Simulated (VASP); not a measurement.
# Te2Mo in VASP: notebook

Te2Mo is run at these levels: PBE+D3(BJ); tasks: single point.

All numbers are computed with VASP 6.6.1; they aren't measurements. Logs are shortened: lines on timing, memory, paths and dates and some standing lists are left out, and cuts for length are marked.

## 1. The cell of the first run

The cell holds a slab with vacuum, 6 atoms: a = 3.469 Å, b = 6.331 Å, c = 34.218 Å, α = 90.00°, β = 90.00°, γ = 90.00°.

## 2. Single point, PBE+D3(BJ) (a layer taken out of the bulk)

Input file INCAR:

```
PREC = Accurate
ENCUT = 520
EDIFF = 1E-6
ISMEAR = 0
SIGMA = 0.1
LREAL = F
LASPH = T
NELM = 80
ALGO = Normal
ISIF = 2
LWAVE = F
LCHARG = F
LDIPOL = T
IDIPOL = 3
DIPOL = 0.5 0.5 0.500
GGA = PE
IVDW = 12
NBANDS = 35
```

Input file KPOINTS:

```
regular mesh
0
Gamma
  6 4 1
```

Input file POSCAR:

```
Te2Mo
1.0
    3.4691406121      0.0000000000      0.0000000000
    0.0000000000      6.3306365335      0.0000000000
    0.0000000000      0.0000000000     34.2184459082
Te Mo
4 2
Direct
    0.2500000000      0.5034753905      0.4399560260
    0.7500000000      0.9931319954      0.4584429891
    0.2500000000      0.8531596106      0.5415570109
    0.7500000000      0.3428162155      0.5600439740
    0.7500000000      0.6043158607      0.4974966877
    0.2500000000      0.2419757453      0.5025033123
```

Potentials or basis: VASP PAW PBE potentials, release 64 (Te, Mo_sv).

Command:

```sh
cat potpaw_PBE.64/Te/POTCAR potpaw_PBE.64/Mo_sv/POTCAR > POTCAR
mpirun -np 1 vasp_std > vasp.out
```

OUTCAR:

```text
PREC = Accurate
   ENCUT = 520
   EDIFF = 1E-6
   ISMEAR = 0
   LREAL = F
   LASPH = T
   NELM = 80
   ISIF = 2
   GGA = PE
   IVDW = 12
 IVDW          = 12

 ion  position               nearest neighbor table
   1  0.250  0.503  0.440-   5 2.70   5 2.70   6 2.71   2 3.61   2 3.61
   2  0.750  0.993  0.458-   6 2.79   6 2.79   5 2.80   3 3.45   3 3.45   1 3.61   1 3.61
   3  0.250  0.853  0.542-   5 2.79   5 2.79   6 2.80   2 3.45   2 3.45   4 3.61   4 3.61
   4  0.750  0.343  0.560-   6 2.70   6 2.70   5 2.71   3 3.61   3 3.61
   5  0.750  0.604  0.497-   1 2.70   1 2.70   4 2.71   3 2.79   3 2.79   2 2.80   6 2.88   6 2.88

   6  0.250  0.242  0.503-   4 2.70   4 2.70   1 2.71   2 2.79   2 2.79   3 2.80   5 2.88   5 2.88

  LATTYP: Found a simple orthorhombic cell.
 ALAT       =     3.4691406121
 B/A-ratio  =     1.8248428765
 C/A-ratio  =     9.8636664622

  Lattice vectors:

 A1 = (   3.4691406121,   0.0000000000,   0.0000000000)
 A2 = (   0.0000000000,   6.3306365335,   0.0000000000)
 A3 = (   0.0000000000,   0.0000000000,  34.2184459082)

Analysis of symmetry for initial positions (statically):
=====================================================================
 Subroutine PRICEL returns:
 Original cell was already a primitive cell.

 Routine SETGRP: Setting up the symmetry group for a
 simple orthorhombic supercell.

 Subroutine GETGRP returns: Found  4 space group operations
 (whereof  1 operations were pure point group operations)
 out of a pool of  8 trial point group operations.

The static configuration has the point symmetry C_1 .
 The point group associated with its full space group is C_2h.

Analysis of symmetry for dynamics (positions and initial velocities):
=====================================================================
 Subroutine PRICEL returns:
 Original cell was already a primitive cell.

 Routine SETGRP: Setting up the symmetry group for a
 simple orthorhombic supercell.

 Subroutine GETGRP returns: Found  4 space group operations
 (whereof  1 operations were pure point group operations)
 out of a pool of  8 trial point group operations.

The dynamic configuration has the point symmetry C_1 .
 The point group associated with its full space group is C_2h.

 Subroutine INISYM returns: Found  4 space group operations
 (whereof  1 operations are pure point group operations),
 and found     1 'primitive' translations

[... 96 lines left out ...]
   ISYM   =      2    0-nonsym 1-usesym 2-fastsym
   POTIM  = 0.5000    time-step for ionic-motion
   TEBEG  =    0.0;   TEEND  =   0.0 temperature during run
   PSTRESS=    0.0 pullay stress
   NELECT =      52.0000    total number of electrons
   NUPDOWN=      -1.0000    fix difference up-down
   EMIN   =  10.00;   EMAX   =-10.00  energy-range for DOS
   EFERMI =   0.00;   METHOD = LEGACY
   ISMEAR =     0;   SIGMA  =   0.10  broadening in eV -4-tet -1-fermi 0-gaus
   EFERMI_NEDOS =   21; number of points for ismear=-14 and -15
   IALGO  =     38    algorithm
   IMIX   =      4    mixing-type and parameters
     AMIX     =   0.40;   BMIX     =  1.00
     AMIX_MAG =   1.60;   BMIX_MAG =  1.00
  volume/ion in A,a.u.               =     125.25       845.23
  Fermi-wavevector in a.u.,A,eV,Ry     =   0.672098  1.270082  6.145970  0.451716
  Thomas-Fermi vector in A             =   1.748116
   LORBIT       =      0    0 simple, 1 ext, 2 COOP (PROOUT), +10 PAW based schemes
   GGA     = PE    functional components
   LHFCALC =     F    Hartree Fock is set to
   AEXX    =    0.0000 exact exchange contribution
   IVDW    =    12    specifies the selected vdW correction
   LEPSILON=     F    determine dielectric tensor
   LRPA    =     F    only Hartree local field effects (RPA)
 non-spin polarized calculation
 Gauss-broadening in eV      SIGMA  =   0.10
  energy-cutoff  :      520.00
  volume of cell :      751.50
 maximum number of plane-waves:     20349
 NGX is ok and might be reduce to    28

 dipolmoment           0.000000      0.000000      0.000000 electrons x Angstroem

 number of electron      51.9999999 magnetization

 dipolmoment           0.000000      0.000000     -0.000000 electrons x Angstroem

 Free energy of the ion-electron system (eV)
  ---------------------------------------------------
  ext. energy  EPLUGINS =         0.00000000
  ---------------------------------------------------
  free energy    TOTEN  =       -35.93214668 eV

  energy without entropy =      -35.92603721  energy(sigma->0) =      -35.92909195

 E-fermi :  -2.0500     XC(G=0):  -2.4484

 val. band max:       -2.2914147219   @ k =   0.1667   0.0000   0.0000
 cond. band min:      -2.0361470707   @ k =   0.1667   0.0000   0.0000
 fundamental gap:      0.2552676512
 Fermi energy:        -2.0499705653

 k-point     1 :       0.0000    0.0000    0.0000
  band No.  band energies     occupation
      1     -63.0327      2.00000
      2     -62.9714      2.00000
      3     -37.2955      2.00000
      4     -37.2348      2.00000
      5     -37.1787      2.00000
      6     -37.0631      2.00000
[... 445 lines left out ...]
     34       1.4892      0.00000
     35       2.5656      0.00000

------------------------ aborting loop because EDIFF is reached ----------------------------------------

 vacuum level on the upper side and lower side of the slab       (xc-potential included)        -0.120        -0.120

 Edisp (eV)   -2.35627

 E8    (eV) :    -1.1494

  FORCE on cell =-STRESS in cart. coord.  units (eV):
  Direction    XX          YY          ZZ          XY          YZ          ZX
  --------------------------------------------------------------------------------------
  -------------------------------------------------------------------------------------
  Total      -1.07869    -0.17619     1.80632     0.00000    -0.12335     0.00000
  in kB      -2.29973    -0.37563     3.85102     0.00000    -0.26299     0.00000
  external pressure =        0.39 kB  Pullay stress =        0.00 kB

 VOLUME and BASIS-vectors are now :
 -----------------------------------------------------------------------------
  energy-cutoff  :      520.00
  volume of cell :      751.50
      direct lattice vectors                 reciprocal lattice vectors
     3.469140612  0.000000000  0.000000000     0.288255828  0.000000000  0.000000000
     0.000000000  6.330636533  0.000000000     0.000000000  0.157961999  0.000000000
     0.000000000  0.000000000 34.218445908     0.000000000  0.000000000  0.029224004

 POSITION                                       TOTAL-FORCE (eV/Angst)
 -----------------------------------------------------------------------------------
      0.86729      3.18732     15.05461         0.000000      0.039584     -0.110628
      2.60186      6.28716     15.68721         0.000000     -0.005379     -0.467829
      0.86729      5.40104     18.53124         0.000000      0.005379      0.467829
      2.60186      2.17024     19.16383         0.000000     -0.039584      0.110628
      2.60186      3.82570     17.02356         0.000000     -0.137998     -0.261038
      0.86729      1.53186     17.19488         0.000000      0.137998      0.261038
 -----------------------------------------------------------------------------------
    total drift:                                0.000000     -0.000016     -0.000021

  FREE ENERGIE OF THE ION-ELECTRON SYSTEM (eV)
  ---------------------------------------------------
  free  energy   TOTEN  =       -38.2884187086 eV

  energy  without entropy=      -38.2823092352  energy(sigma->0) =      -38.28536397

 vacuum level on the upper side and lower side of the slab         2.468         2.468
```

OSZICAR:

```text
N       E                     dE             d eps       ncg     rms          rms(c)
DAV:   1     0.401187971078E+03    0.40119E+03   -0.22091E+04  1096   0.106E+03
DAV:   2     0.463731471953E+01   -0.39655E+03   -0.38533E+03  1215   0.233E+02
DAV:   3    -0.355965383320E+02   -0.40234E+02   -0.39558E+02  1088   0.687E+01
DAV:   4    -0.372078281938E+02   -0.16113E+01   -0.15914E+01  1208   0.135E+01
[... 17 lines left out ...]
DAV:  22    -0.359321315635E+02   -0.27595E-04   -0.69678E-07   708   0.217E-03    0.503E-03
DAV:  23    -0.359321399751E+02   -0.84117E-05   -0.15494E-07   662   0.151E-03    0.203E-03
DAV:  24    -0.359321449522E+02   -0.49771E-05   -0.12951E-07   595   0.153E-03    0.150E-03
DAV:  25    -0.359321462650E+02   -0.13128E-05   -0.22258E-08   568   0.474E-04    0.165E-03
DAV:  26    -0.359321466845E+02   -0.41956E-06    0.23924E-10   527   0.233E-04
   1 F= -.38288419E+02 E0= -.38285364E+02  d E =-.610947E-02
```

stdout:

```text
POSCAR found type information on POSCAR TeMo
 POSCAR found :  2 types and       6 ions
 scaLAPACK will be used
 LDA part: xc-table for (Slater+PW92), standard interpolation
 POSCAR, INCAR and KPOINTS ok, starting setup
 FFT: planning ... GRIDC
 FFT: planning ... GRID_SOFT
 FFT: planning ... GRID
 WAVECAR not read
 entering main loop
```

It took 11 min on 1 thread of AMD EPYC 7R13, shared host; peak memory 0.85 GiB.

Results:

* Free energy: -38.2884 eV
* Largest force: 0.468 eV/Å
* Band gap on the k mesh: zero (bands 26 and 27 overlap by 0.16 eV)
* Dispersion energy per atom: -0.393 eV

Forces in eV/Å, atoms in the order of the input:
```
Te   0.000  0.040 -0.111
Te   0.000 -0.005 -0.468
Te   0.000  0.005  0.468
Te   0.000 -0.040  0.111
Mo   0.000 -0.138 -0.261
Mo   0.000  0.138  0.261
```

Caveat: the cell differs from its parent crystal (a layer taken out of the bulk); spin-orbit coupling is left out, which moves the levels of the heavy elements.

## 3. Single point, PBE+D3(BJ) (biaxial strain -0.040, then relaxed in part)

Input file INCAR:

```
SYSTEM = Te2Mo
PREC     = Accurate       ! precision mode
ENCUT    = 520            ! plane-wave cutoff, eV
EDIFF    = 1E-6           ! SCF threshold, eV
ISMEAR   = 0              ! smearing method
SIGMA    = 0.1            ! smearing width, eV
LREAL    = .FALSE.        ! projectors in reciprocal space
LASPH    = .TRUE.         ! aspherical terms in the spheres
NELM     = 60             ! most SCF steps
ALGO     = Normal         ! electronic algorithm
ISIF     = 2              ! what is computed and relaxed
LWAVE    = .FALSE.        ! write WAVECAR
LCHARG   = .FALSE.        ! write CHGCAR
LDIPOL   = .TRUE.       
IDIPOL   = 3            
DIPOL    = 0.5 0.5 0.500
GGA      = PE             ! functional
IVDW     = 12             ! dispersion correction
NBANDS   = 35             ! bands
```

Input file KPOINTS:

```
regular mesh
0
G
  10 6 1
  0 0 0
```

Input file POSCAR:

```
Te2Mo
1.0
    3.2526289942      0.0000000000      0.0000000000
    0.0000000000      6.0811101920      0.0000000000
    0.0000000000      0.0000000000     34.2184459082
Te Mo
4 2
Direct
    0.2500000000      0.4975074835      0.4380885394
    0.7500000000      0.9912325670      0.4537110625
    0.2500000000      0.8550590390      0.5462889375
    0.7500000000      0.3487841225      0.5619114606
    0.7500000000      0.6074158040      0.4975393274
    0.2500000000      0.2388758020      0.5024606726
```

Potentials or basis: VASP PAW PBE potentials, release 64 (Te, Mo_sv).

Command:

```sh
cat potpaw_PBE.64/Te/POTCAR potpaw_PBE.64/Mo_sv/POTCAR > POTCAR
mpirun -np 1 vasp_std > vasp.out
```

It took 17 min on 1 thread of AMD EPYC 7R13, shared host; peak memory 0.91 GiB.

Results (log left out):

```yaml
Free_energy: -38.0424 eV
Largest_force: 0.013 eV/Å
Band_gap_on_the_k_mesh: zero (bands 26 and 27 overlap by 0.69 eV)
Dispersion_energy_per_atom: -0.426 eV
```

Forces on the atoms (eV/Å):
```
Te   0.000  0.000 -0.007
Te   0.000  0.001 -0.011
Te   0.000 -0.001  0.011
Te   0.000  0.000  0.007
Mo   0.000  0.013  0.000
Mo   0.000 -0.013  0.000
```

Levels at points of the mesh, in eV from the Fermi level:
```tsv
k point	band 22	band 23	band 24	band 25	band 26	band 27	band 28	band 29	band 30	band 31
(0.00, 0.00, 0.00)	-1.93	-1.42	-0.33	-0.26	0.48	0.66	1.31	1.63	2.05	2.80
(0.50, 0.00, 0.00)	-2.92	-2.10	-2.10	-1.69	-1.69	0.98	0.98	1.34	1.34	2.11
(0.00, 0.50, 0.00)	-1.88	-1.82	-1.53	-0.70	-0.12	-0.09	0.97	1.66	1.95	2.51
(0.50, 0.50, 0.00)	-2.58	-1.67	-1.67	-1.13	-1.13	1.01	1.01	1.67	1.67	2.35
```

Caveat: the cell differs from its parent crystal (biaxial strain -0.040, then relaxed in part); spin-orbit coupling is left out, which moves the levels of the heavy elements.

## 4. Single point, PBE+D3(BJ) (biaxial strain -0.020, then relaxed in part)

Input file INCAR:

```
SYSTEM = Te2Mo
PREC = Accurate
ENCUT = 520
EDIFF = 1E-7
ISMEAR = 0
SIGMA = 0.1
LREAL = .FALSE.
LASPH = .TRUE.
NELM = 80
ALGO = Normal
ISIF = 2
LWAVE = .FALSE.
LCHARG = .TRUE.
LDIPOL = .TRUE.
IDIPOL = 3
DIPOL = 0.5 0.5 0.500
GGA = PE
IVDW = 12
LELF = .TRUE.
LVHAR = .TRUE.
LVACPOTAV = .TRUE.
NBANDS = 35
```

Input file KPOINTS:

```
Automatic mesh
0
G
  10 6 1
  0 0 0
```

Input file POSCAR:

```
Te2Mo
1.0
    3.3203920982      0.0000000000      0.0000000000
    0.0000000000      6.2077999877      0.0000000000
    0.0000000000      0.0000000000     34.2184459082
Te Mo
4 2
Direct
    0.2500000000      0.4990796141      0.4387607434
    0.7500000000      0.9907410345      0.4552107955
    0.2500000000      0.8555505715      0.5447892045
    0.7500000000      0.3472119919      0.5612392566
    0.7500000000      0.6062133199      0.4974917784
    0.2500000000      0.2400782861      0.5025082216
```

Command:

```sh
cat potpaw_PBE.64/Te/POTCAR potpaw_PBE.64/Mo_sv/POTCAR > POTCAR
mpirun -np 1 vasp_std > vasp.out
```

It took 26 min on 1 thread of AMD EPYC 7R13, shared host; peak memory 1 GiB.

It converged, with:

```
Free energy                     : -38.2592 eV
Largest force                   : 0.012 eV/Å
Band gap on the k mesh          : zero (bands 26 and 27 overlap by 0.63 eV)
Dispersion energy per atom      : -0.412 eV
Work function of the upper face : 4.30 eV
Work function of the lower face : 4.30 eV
```

Forces on the atoms (eV/Å):
```
Te   0.000  0.000 -0.007
Te   0.000  0.000 -0.012
Te   0.000  0.000  0.012
Te   0.000  0.000  0.007
Mo   0.000  0.011 -0.001
Mo   0.000 -0.011  0.001
```

Levels at points of the mesh, in eV from the Fermi level:
```
           k point  band 24  band 25  band 26  band 27  band 28  band 29
(0.00, 0.00, 0.00)    -0.42    -0.42     0.50     0.51     1.41     1.47
(0.50, 0.00, 0.00)    -1.92    -1.62    -1.62     1.06     1.06     1.48
(0.00, 0.50, 0.00)    -1.28    -0.73    -0.31    -0.11     1.15     1.48
(0.50, 0.50, 0.00)    -1.73    -1.05    -1.05     1.10     1.10     1.69
```

Caveat: the cell differs from its parent crystal (biaxial strain -0.020, then relaxed in part); spin-orbit coupling is left out, which moves the levels of the heavy elements.

(Part 1 of 2 ends here.)

The gap in the log of VASP goes by the Fermi energy; the results here count the filled bands.